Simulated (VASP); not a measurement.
TiNi, 2 atoms in the cell. The typed cell holds 2 atoms: a = 2.966 Å, b = 2.976 Å, c = 3.010 Å, α = 90.10°, β = 89.40°, γ = 90.90°. 

- Program: VASP 6.6.1
- Task: single point
- Functional: PBE
- Potentials or basis: VASP PAW PBE potentials, release 64 (Ni, Ti_sv)
- Cutoff: 600 eV
- k mesh: 6 × 6 × 6
- Occupations: gaussian, width 0.1 eV
- Spin: no spin polarisation
- Dipole correction: no
- Further INCAR settings: ALGO = Normal; EDIFF = 1e-06; NBANDS = 18

Potentials or basis: VASP PAW PBE potentials, release 64 (Ni, Ti_sv).

Launch:

```console
$ cat potpaw_PBE.64/Ni/POTCAR potpaw_PBE.64/Ti_sv/POTCAR > POTCAR
$ mpirun -np 1 vasp_std > vasp.out
```

Hardware: 1 thread of Intel(R) Xeon(R) Processor (Emerald Rapids), on a shared host.

Q: How long does it take, and how much memory?

A: Run time: 31 s on 1 thread of Intel(R) Xeon(R) Processor (Emerald Rapids), on a shared host, peak memory 0.19 GiB. Counts: scf iterations 15, k points 112.
